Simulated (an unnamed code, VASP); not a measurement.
## Two plane-wave programs on GaP

```
CELL_PARAMETERS angstrom
0.00000 2.69565 2.69565
2.69565 0.00000 2.69565
2.69565 2.69565 0.00000
ATOMIC_POSITIONS crystal
Ga 0.00000 0.00000 0.00000
P 0.25000 0.25000 0.25000
```

Alike in both runs: functional LDA; k mesh 8 × 8 × 8; occupations gaussian, width 0.02 eV; no spin polarisation.

The unnamed code relaxed the structure, and its values are those at the end. VASP's run is a single point on that final structure, the one shown.

|  | VASP | unnamed code |
| --- | --- | --- |
| version | VASP 6.6.1 | unnamed code |
| potentials or method | VASP PAW LDA potentials, release 64 (Ga_d, P) | scalar-relativistic, plane waves, PAW |
| plane-wave cutoff (eV) | 500 | 420 |
| valence electrons in the cell | 18 | 18 |

The unnamed code gave:

| Item | Value |
| --- | --- |
| gap on the k mesh at the Fermi level (eV) | 1.43 |
| least direct gap on the mesh (eV) | 1.88 |
| pressure (GPa) | 0.0 |

Question: Which values does VASP return?

Answer: gap on the k mesh at the Fermi level (eV): 1.43; least direct gap on the mesh (eV): 1.91; pressure (GPa): 0.1.

LDA's correlation is that of Perdew and Zunger in VASP and of Perdew and Wang (1992) in the unnamed code.

Cost of the runs:

|  | unnamed code | VASP |
| --- | --- | --- |
| wall time | 4 s | not given |
| run on | 2 threads | 1 core |
| processor | Intel Xeon 6975P-C (Granite Rapids) | Intel Xeon 8259CL |
| launch command | `dft run input.yaml --threads 2 --pin off --max-ram 5120MiB --backend cpu --events-out ev --progress --plain --runs-dir out` | `mpirun -np 1 vasp_std > vasp.out` |

Each time is that of a single run on a shared host, so it is rough. The unnamed code's time covers its whole relaxation, of 5 steps. The unnamed code was a development build.
